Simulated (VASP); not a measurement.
# Ti3C2 (P-6m2) in VASP: single point with PBE

Aim: the single point of Ti3C2 with PBE.

Everything below comes from runs of VASP 6.6.1. Logs are shortened: lines on timing, memory, paths and dates and some standing lists are left out, and cuts for length are marked.

**1. The cell of the first run**

It takes space group P-6m2 (No. 187, hexagonal). The conventional cell has a = 4.643 Å, b = 4.643 Å, c = 4.084 Å, α = 90.00°, β = 90.00°, γ = 120.00°. Within 2.6 Å of Ti (site symmetry mm2) lie 2 Ti at 1.93 Å and 2 C at 2.33 Å. C (site symmetry -6m2) has 2 C at 2.04 Å within 2.7 Å. C (site symmetry -6m2) has 2 C at 2.04 Å and 6 Ti at 2.33 Å within 2.7 Å.

The cell was generated, and may not be a known phase.

**2. Single point, PBE**

The input, INCAR:

```
SYSTEM = Ti3C2
  ALGO = Normal
  EDIFF = 1E-6
  ENCUT = 1300
  GGA = PE
  GGA_COMPAT = .FALSE.
  ISIF = 2
  ISMEAR = 0
  LASPH = .TRUE.
  LCHARG = .TRUE.
  LELF = .TRUE.
  LREAL = .FALSE.
  LVHAR = .TRUE.
  LWAVE = .FALSE.
  NBANDS = 30
  NELM = 120
  PREC = Accurate
  SIGMA = 0.1
```

The input, KPOINTS:

```
k-points
0
G
  6 6 4
  0 0 0
```

The input, POSCAR:

```
Ti3C2
1.0
    4.6430365900      0.0000000000      0.0000000000
   -2.3215183000      4.0209876400      0.0000000000
    0.0000000000      0.0000000000      4.0841344800
Ti C
3 2
Direct
    0.8048949600      0.1951050400      0.5000000000
    0.8048949600      0.6097899200      0.5000000000
    0.3902100800      0.1951050400      0.5000000000
    0.3333333300      0.6666666700      0.0000000000
    0.3333333300      0.6666666700      0.5000000000
```

Potentials or basis: VASP PAW PBE potentials, release 64 (Ti_sv, C_h).

Launch:

```
cat potpaw_PBE.64/Ti_sv/POTCAR potpaw_PBE.64/C_h/POTCAR > POTCAR
mpirun -np 1 vasp_std > vasp.out
```

OUTCAR:

```text
SYSTEM = Ti3C2
   EDIFF = 1E-6
   ENCUT = 1300
   GGA = PE
   ISIF = 2
   ISMEAR = 0
   LASPH = .TRUE.
   LREAL = .FALSE.
   NELM = 120
   PREC = Accurate

 ion  position               nearest neighbor table
   1  0.805  0.195  0.500-   3 1.93   2 1.93   3 2.72   2 2.72
   2  0.805  0.610  0.500-   3 1.93   1 1.93   3 2.72   1 2.72
   3  0.390  0.195  0.500-   2 1.93   1 1.93   2 2.72   1 2.72
   4  0.333  0.667  0.000-
   5  0.333  0.667  0.500-

  LATTYP: Found a hexagonal cell.
 ALAT       =     4.6430365900
 C/A-ratio  =     0.8796257365

  Lattice vectors:

 A1 = (   4.6430365900,   0.0000000000,   0.0000000000)
 A2 = (  -2.3215183000,   4.0209876400,   0.0000000000)
 A3 = (   0.0000000000,   0.0000000000,   4.0841344800)

Analysis of symmetry for initial positions (statically):
=====================================================================
 Subroutine PRICEL returns:
 Original cell was already a primitive cell.

 Routine SETGRP: Setting up the symmetry group for a
 hexagonal supercell.

 Subroutine GETGRP returns: Found 12 space group operations
 (whereof 12 operations were pure point group operations)
 out of a pool of 24 trial point group operations.

The static configuration has the point symmetry D_3h.

Analysis of symmetry for dynamics (positions and initial velocities):
=====================================================================
 Subroutine PRICEL returns:
 Original cell was already a primitive cell.

 Routine SETGRP: Setting up the symmetry group for a
 hexagonal supercell.

 Subroutine GETGRP returns: Found 12 space group operations
 (whereof 12 operations were pure point group operations)
 out of a pool of 24 trial point group operations.

The dynamic configuration has the point symmetry D_3h.

 Subroutine INISYM returns: Found 12 space group operations
 (whereof 12 operations are pure point group operations),
 and found     1 'primitive' translations

----------------------------------------------------------------------------------------

                                     Primitive cell

  volume of cell :      76.2491

  direct lattice vectors                    reciprocal lattice vectors
     4.643036590  0.000000000  0.000000000     0.215376291  0.124347560  0.000000000
    -2.321518300  4.020987640  0.000000000     0.000000000  0.248695119  0.000000000
     0.000000000  0.000000000  4.084134480     0.000000000  0.000000000  0.244849920

  length of vectors
     4.643036590  4.643036595  4.084134480     0.248695119  0.248695119  0.244849920

  position of ions in fractional coordinates (direct lattice)
     0.804894960  0.195105040  0.500000000
     0.804894960  0.609789920  0.500000000
     0.390210080  0.195105040  0.500000000
     0.333333330  0.666666670  0.000000000
     0.333333330  0.666666670  0.500000000

  ion indices of the primitive-cell ions
   primitive index   ion index
                 1           1
                 2           2
                 3           3
                 4           4
                 5           5

----------------------------------------------------------------------------------------

 KPOINTS: k-points

Automatic generation of k-mesh.
 Grid dimensions read from file:
 generate k-points for:    6    6    4

 Generating k-lattice:

  Cartesian coordinates                     Fractional coordinates (reciprocal lattice)
     0.035896049  0.020724593  0.000000000     0.166666667  0.000000000  0.000000000
     0.000000000  0.041449187  0.000000000     0.000000000  0.166666667  0.000000000
     0.000000000  0.000000000  0.061212480     0.000000000  0.000000000  0.250000000

  Length of vectors
     0.041449187  0.041449187  0.061212480

  Shift w.r.t. Gamma in fractional coordinates (k-lattice)
     0.000000000  0.000000000  0.000000000

 Subroutine IBZKPT returns following result:
 ===========================================

 Found     21 irreducible k-points:

 Following reciprocal coordinates:
            Coordinates               Weight
  0.000000  0.000000  0.000000      1.000000
  0.166667 -0.000000  0.000000      6.000000
  0.333333  0.000000  0.000000      6.000000
  0.500000  0.000000  0.000000      3.000000
  0.166667  0.166667  0.000000      6.000000
  0.333333  0.166667  0.000000     12.000000
[... 13 lines left out ...]
  0.333333  0.166667  0.500000     12.000000
  0.333333  0.333333  0.500000      2.000000
   k-points           NKPTS =     21   k-points in BZ     NKDIM =     21   number of bands    NBANDS=     30
   number of dos      NEDOS =    301   number of ions     NIONS =      5
   total plane-waves  NPLWV = 150528
   dimension x,y,z NGX =    56 NGY =   56 NGZ =   48
   dimension x,y,z NGXF=   112 NGYF=  112 NGZF=   96
   ions per type =               3   2
   NGX,Y,Z   is equivalent  to a cutoff of  20.05, 20.05, 19.54 a.u.
   NGXF,Y,Z  is equivalent  to a cutoff of  40.10, 40.10, 39.08 a.u.
 SYSTEM =  Ti3C2
   PREC   = accura    normal or accurate (medium, high low for compatibility)
   ISTART =      0    job   : 0-new  1-cont  2-samecut
   ICHARG =      2    charge: 1-file 2-atom 10-const
   ISPIN  =      1    spin polarized calculation?
   LNONCOLLINEAR =      F non collinear calculations
   LSORBIT =      F    spin-orbit coupling
   LASPH  =      T    aspherical Exc in radial PAW
   ENCUT  = 1300.0 eV  95.55 Ry    9.77 a.u.  13.65 13.65 12.01*2*pi/ulx,y,z
   NELM   =    120;   NELMIN=  2; NELMDL= -5     # of ELM steps
   EDIFF  = 0.1E-05   stopping-criterion for ELM
   LREAL  =      F    real-space projection
   EDIFFG = 0.1E-04   stopping-criterion for IOM
   NSW    =      0    number of steps for IOM
   IBRION =     -1    ionic relax: 0-MD 1-quasi-New 2-CG
   NFREE  =      0    steps in history (QN), initial steepest desc. (CG)
   ISIF   =      2    stress and relaxation
   ISYM   =      2    0-nonsym 1-usesym 2-fastsym
   POTIM  = 0.5000    time-step for ionic-motion
   TEBEG  =    0.0;   TEEND  =   0.0 temperature during run
   PSTRESS=    0.0 pullay stress
   NELECT =      44.0000    total number of electrons
   NUPDOWN=      -1.0000    fix difference up-down
   EMIN   =  10.00;   EMAX   =-10.00  energy-range for DOS
   EFERMI =   0.00;   METHOD = LEGACY
   ISMEAR =     0;   SIGMA  =   0.10  broadening in eV -4-tet -1-fermi 0-gaus
   EFERMI_NEDOS =   21; number of points for ismear=-14 and -15
   IALGO  =     38    algorithm
   IMIX   =      4    mixing-type and parameters
     AMIX     =   0.40;   BMIX     =  1.00
     AMIX_MAG =   1.60;   BMIX_MAG =  1.00
  volume/ion in A,a.u.               =      15.25       102.91
  Fermi-wavevector in a.u.,A,eV,Ry     =   1.362953  2.575607 25.274725  1.857640
  Thomas-Fermi vector in A             =   2.489398
   LORBIT       =      0    0 simple, 1 ext, 2 COOP (PROOUT), +10 PAW based schemes
   GGA     = PE    functional components
   LHFCALC =     F    Hartree Fock is set to
   AEXX    =    0.0000 exact exchange contribution
   IVDW    =     0    specifies the selected vdW correction
   LEPSILON=     F    determine dielectric tensor
   LRPA    =     F    only Hartree local field effects (RPA)
 non-spin polarized calculation
 Gauss-broadening in eV      SIGMA  =   0.10
  energy-cutoff  :     1300.00
  volume of cell :       76.25
 maximum number of plane-waves:      8172
 NGX is ok and might be reduce to    56
   NGX = 27   NGY = 27   NGZ = 25

 number of electron      44.0000001 magnetization

 Free energy of the ion-electron system (eV)
  ---------------------------------------------------
  ext. energy  EPLUGINS =         0.00000000
  ---------------------------------------------------
  free energy    TOTEN  =       -30.03325628 eV

  energy without entropy =      -30.00575814  energy(sigma->0) =      -30.01950721

 E-fermi :   6.4341     XC(G=0): -10.5701

 val. band max:        6.3730455687   @ k =   0.3333   0.1667   0.5000
 cond. band min:       6.4447332569   @ k =   0.3333   0.1667   0.0000
 fundamental gap:      0.0716876881
 Fermi energy:         6.4340756067

 k-point     1 :       0.0000    0.0000    0.0000
  band No.  band energies     occupation
      1     -51.0979      2.00000
      2     -49.2373      2.00000
      3     -49.2373      2.00000
      4     -29.2996      2.00000
      5     -27.5534      2.00000
      6     -27.5534      2.00000
[... 22 lines left out ...]
     29       9.3180      0.00000
     30      10.9234      0.00000

 k-point     2 :       0.1667   -0.0000    0.0000
  band No.  band energies     occupation
      1     -51.0877      2.00000
      2     -49.2522      2.00000
      3     -49.2378      2.00000
      4     -29.2312      2.00000
      5     -27.5461      2.00000
      6     -27.5062      2.00000
[... 22 lines left out ...]
     29       9.8421      0.00000
     30      10.5891      0.00000

 k-point     3 :       0.3333    0.0000    0.0000
  band No.  band energies     occupation
      1     -51.0666      2.00000
      2     -49.2825      2.00000
      3     -49.2388      2.00000
      4     -29.0891      2.00000
      5     -27.5264      2.00000
      6     -27.4055      2.00000
[... 22 lines left out ...]
     29       9.5296      0.00000
     30       9.7539      0.00000

 k-point     4 :       0.5000    0.0000    0.0000
  band No.  band energies     occupation
      1     -51.0559      2.00000
      2     -49.2979      2.00000
      3     -49.2393      2.00000
      4     -29.0151      2.00000
      5     -27.5133      2.00000
      6     -27.3517      2.00000
[... 22 lines left out ...]
     29       9.6356      0.00000
     30       9.7684      0.00000

 k-point     5 :       0.1667    0.1667    0.0000
  band No.  band energies     occupation
      1     -51.0720      2.00000
      2     -49.2747      2.00000
      3     -49.2387      2.00000
      4     -29.1245      2.00000
      5     -27.5276      2.00000
      6     -27.4387      2.00000
[... 22 lines left out ...]
     29       9.6668      0.00000
     30       9.6946      0.00000
[... 427 lines left out ...]
     29       9.7973      0.00000
     30      10.1179      0.00000

 k-point    19 :       0.1667    0.1667    0.5000
  band No.  band energies     occupation
      1     -51.0715      2.00000
      2     -49.2744      2.00000
      3     -49.2384      2.00000
      4     -29.1237      2.00000
      5     -27.5265      2.00000
      6     -27.4379      2.00000
[... 22 lines left out ...]
     29       9.5425      0.00000
     30       9.9713      0.00000

 k-point    20 :       0.3333    0.1667    0.5000
  band No.  band energies     occupation
      1     -51.0554      2.00000
      2     -49.2971      2.00000
      3     -49.2394      2.00000
      4     -29.0108      2.00000
      5     -27.4952      2.00000
      6     -27.3807      2.00000
[... 22 lines left out ...]
     29       9.7664      0.00000
     30       9.8654      0.00000

 k-point    21 :       0.3333    0.3333    0.5000
  band No.  band energies     occupation
      1     -51.0500      2.00000
      2     -49.3044      2.00000
      3     -49.2401      2.00000
      4     -28.9683      2.00000
      5     -27.4407      2.00000
      6     -27.4172      2.00000
[... 22 lines left out ...]
     29       9.7243      0.00000
     30       9.8020      0.00000

------------------------ aborting loop because EDIFF is reached ----------------------------------------

  FORCE on cell =-STRESS in cart. coord.  units (eV):
  Direction    XX          YY          ZZ          XY          YZ          ZX
  --------------------------------------------------------------------------------------
  -------------------------------------------------------------------------------------
  Total       16.0173821     16.0173821    -11.5084709     -0.0000000      0.0000000     -0.0000000
  in kB      336.5636739    336.5636743   -241.8206190     -0.0000004      0.0000000     -0.0000000
  external PRESSURE =     143.7689097 kB  Pullay stress =       0.0000000 kB

 VOLUME and BASIS-vectors are now :
 -----------------------------------------------------------------------------
  energy-cutoff  :     1300.00
  volume of cell :       76.25
      direct lattice vectors                 reciprocal lattice vectors
     4.643036590  0.000000000  0.000000000     0.215376291  0.124347560  0.000000000
    -2.321518300  4.020987640  0.000000000     0.000000000  0.248695119  0.000000000
     0.000000000  0.000000000  4.084134480     0.000000000  0.000000000  0.244849920

 POSITION                                       TOTAL-FORCE (eV/Angst)
 -----------------------------------------------------------------------------------
      3.28422      0.78451      2.04207        10.606908     -6.123901     -0.000000
      2.32152      2.45196      2.04207        -0.000000     12.247802      0.000000
      1.35882      0.78451      2.04207       -10.606908     -6.123901     -0.000000
     -0.00000      2.68066      0.00000        -0.000000     -0.000000      0.000000
     -0.00000      2.68066      2.04207        -0.000000     -0.000000      0.000000
 -----------------------------------------------------------------------------------
    total drift:                                0.000014     -0.000008      0.000000

  FREE ENERGIE OF THE ION-ELECTRON SYSTEM (eV)
  ---------------------------------------------------
  free  energy   TOTEN  =       -30.0332562792 eV

  energy  without entropy=      -30.0057581386  energy(sigma->0) =      -30.01950721
```

It took 1.9 min on 1 thread of Intel Xeon 6975P-C (Granite Rapids), shared host; peak memory 0.46 GiB.

Results:

| Property | Result |
| --- | --- |
| Free energy | -30.0333 eV |
| Pressure | 14.4 GPa |
| Largest force | 12.248 eV/Å |
| Band gap on the k mesh | zero (bands 22 and 23 overlap by 0.71 eV) |

Forces in eV/Å, atoms in the order of the input:
```
Ti   10.607  -6.124   0.000
Ti    0.000  12.248   0.000
Ti  -10.607  -6.124   0.000
C     0.000   0.000   0.000
C     0.000   0.000   0.000
```

Levels at points of the mesh, in eV from the Fermi level:
```csv
k point,band 20,band 21,band 22,band 23,band 24,band 25
"(0.00, 0.00, 0.00)",-1.47,-0.85,-0.85,-0.31,-0.31,1.63
"(0.50, 0.00, 0.00)",-1.88,-0.14,0.38,0.41,0.72,1.06
"(0.00, 0.00, 0.50)",-2.16,-0.24,-0.24,-0.22,1.11,1.88
"(0.50, 0.00, 0.50)",-1.78,0.06,0.40,0.72,0.85,1.28
```

Caveat: the k points lie up to 0.38 Å⁻¹ apart, too coarse for converged energies and pressures of a metal; atoms lie so close that the PAW spheres overlap strongly, which falsifies energies and pressures; forces of over 1 eV/Å act on the atoms, so gaps and moduli don't describe the material at rest.

The gap in the log of VASP goes by the Fermi energy; the results here count the filled bands.